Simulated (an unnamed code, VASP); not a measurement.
## One calculation of Si2W, two programs

Contents of INCAR:

```
PREC     = Accurate       # precision mode
ENCUT    = 520            # plane-wave cutoff, eV
EDIFF    = 1E-7           # SCF threshold, eV
ISMEAR   = 0              # smearing method
SIGMA    = 0.15           # smearing width, eV
LREAL    = False          # projectors in reciprocal space
LASPH    = True           # aspherical terms in the spheres
NELM     = 100            # most SCF steps
ALGO     = Normal         # electronic algorithm
ISIF     = 2              # what is computed and relaxed
LWAVE    = False          # write WAVECAR
LCHARG   = False          # write CHGCAR
GGA      = PS             # functional
NBANDS   = 43             # bands
```

Contents of KPOINTS:

```
Automatic mesh
0
Gamma
  12 12 6
```

Contents of POSCAR:

```
Si2W
1.0
    4.3472822716      0.0000000000      0.0000000000
   -2.1736411358      3.7648568846      0.0000000000
    0.0000000000      0.0000000000      6.7683901565
Si W
6 3
Direct
    0.8361793875      0.6723587749      0.5000000000
    0.1638206125      0.8361793875      0.8333333333
    0.6723587749      0.8361793875      0.1666666667
    0.1638206125      0.3276412251      0.5000000000
    0.8361793875      0.1638206125      0.8333333333
    0.3276412251      0.1638206125      0.1666666667
    0.0000000000      0.5000000000      0.1666666667
    0.5000000000      0.5000000000      0.8333333333
    0.5000000000      0.0000000000      0.5000000000
```

Input for the unnamed code:

```yaml
crystal:
  lattice:
    - [4.3472822716, 0.0, 0.0]
    - [-2.1736411358, 3.7648568846, 0.0]
    - [0.0, 0.0, 6.7683901565]
  atoms:
    - { symbol: Si, position: [0.8361793875, 0.6723587749, 0.5] }
    - { symbol: Si, position: [0.1638206125, 0.8361793875, 0.8333333333] }
    - { symbol: Si, position: [0.6723587749, 0.8361793875, 0.1666666667] }
    - { symbol: Si, position: [0.1638206125, 0.3276412251, 0.5] }
    - { symbol: Si, position: [0.8361793875, 0.1638206125, 0.8333333333] }
    - { symbol: Si, position: [0.3276412251, 0.1638206125, 0.1666666667] }
    - { symbol: W, position: [0.0, 0.5, 0.1666666667] }
    - { symbol: W, position: [0.5, 0.5, 0.8333333333] }
    - { symbol: W, position: [0.5, 0.0, 0.5] }
basis:
  ecutwfc: 420
kpoints:
  mp_grid: { grid: [12, 12, 6] }
hamiltonian:
  xc: pbesol
scf:
  occupations: { method: gaussian, width: 0.15 }
output:
  forces: true
  stress: true
  eigenvalues: true
  write_density: true
  write_potential: true
  elf: true
  volumetric_format: npy
```

Change from the starting cell: strain -0.050 along x and y, +0.025 along z, atoms carried along.

Alike in both runs: task single point; functional PBEsol; k mesh 12 × 12 × 6; occupations gaussian, width 0.15 eV; no spin polarisation.

|  | VASP | unnamed code |
| --- | --- | --- |
| version | VASP 6.6.1 | unnamed code |
| potentials or method | VASP PAW PBE potentials, release 64 (Si, W_sv) | scalar-relativistic, plane waves, PAW |
| plane-wave cutoff (eV) | 520 | 420 |
| valence electrons in the cell | 66 | 66 |

The unnamed code gave:

```
gap on the k mesh at the Fermi level (eV)                     : 0.35
least direct gap on the mesh (eV)                             : 0.69
pressure (GPa)                                                : 23.1
traceless stress, the component that is largest in VASP (GPa) : -17.96
rms of the force components (eV/Å)                            : 0.043
```

Problem. Which values does VASP return?

Solution. gap on the k mesh at the Fermi level (eV): 0.35; least direct gap on the mesh (eV): 0.70; pressure (GPa): 23.6; traceless stress, the component that is largest in VASP (GPa): -18.01; rms of the force components (eV/Å): 0.043.

VASP's potentials were made for PBE, not for PBEsol. Atom by atom the forces differ by 0.000 eV/Å (rms over components).

Spin-orbit coupling is off throughout.

Cost of the runs:

- unnamed code: 5.6 s of wall time on 2 threads of an AMD EPYC 9R45 (Zen 5), started by `dft run input.yaml --threads 2 --pin off --max-ram 5120MiB --backend cpu --events-out ev --progress --plain --runs-dir out`.

Each time is that of a single run on a host shared with other jobs, which can slow it. A run may also have computed things that aren't shown. The unnamed code was a development build.
